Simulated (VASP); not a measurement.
Ta:

```
CELL_PARAMETERS angstrom
3.04845 0.00000 0.00000
-1.52422 2.64003 0.00000
0.00000 0.00000 9.83185
ATOMIC_POSITIONS crystal
Ta 0.00000 0.00000 0.00000
Ta 0.00000 0.00000 0.50000
Ta 0.33333 0.66667 0.75000
Ta 0.66667 0.33333 0.25000
```

This isn't the form of Ta at room conditions, which is bcc.

```yaml
Program: VASP 6.6.1
Task: relaxation of cell and atoms
Functional: r2SCAN
Potentials_or_basis: VASP PAW PBE potentials, release 64 (Ta_pv)
Cutoff: 600 eV
k_mesh: 6 × 6 × 2
Occupations: gaussian, width 0.1 eV
Spin: no spin polarisation
```

At the start: pressure -10.6 GPa; volume 19.78 Å³/atom.

Problem. How do energy, volume and symmetry change on relaxing?

Solution. Over 8 steps the energy falls by 49.0 meV/atom and the volume is 18.58 Å³/atom (-6.1 %); space group P6_3/mmc (No. 194, to 0.1 Å) before and after.

Step by step:
| step | energy change (eV) | largest force (eV/Å) | pressure (GPa) | volume (Å³) |
| --- | --- | --- | --- | --- |
| 1 | 0.0000 | 0.0000 | -10.62 | 79.13 |
| 2 | 0.6949 | 0.0000 | 34.13 | 65.02 |
| 3 | -0.1734 | 0.0000 | -0.12 | 74.49 |
| 4 | -0.1738 | 0.0000 | 0.38 | 74.30 |
| 5 | -0.1958 | 0.0000 | 0.43 | 74.15 |
| 6 | -0.1958 | 0.0000 | 0.43 | 74.15 |
| 7 | -0.1953 | 0.0000 | -0.80 | 74.62 |
| 8 | -0.1960 | 0.0000 | 0.00 | 74.31 |

Final structure:
```
Ta
1.0
     2.95039    0.00000    0.00000
    -1.47519    2.55511    0.00000
     0.00000    0.00000    9.85763
Ta
4
Cartesian
  0.0000 0.0000 0.0000
  0.0000 0.0000 4.9288
  0.0000 1.7034 7.3932
  1.4752 0.8517 2.4644
```

Caveat: the k points lie up to 0.41 Å⁻¹ apart in the final cell, too coarse for converged energies and pressures of a metal; the PAW data sets were made with another functional, which shifts forces and pressure a little.

Cost: the r2SCAN cell relaxation behind this (4 atoms in its input) took 16 min of wall time on one MPI rank of virtual AMD Turin. Command: `mpirun -np 1 vasp_std > vasp.out`. The host was shared with other jobs.
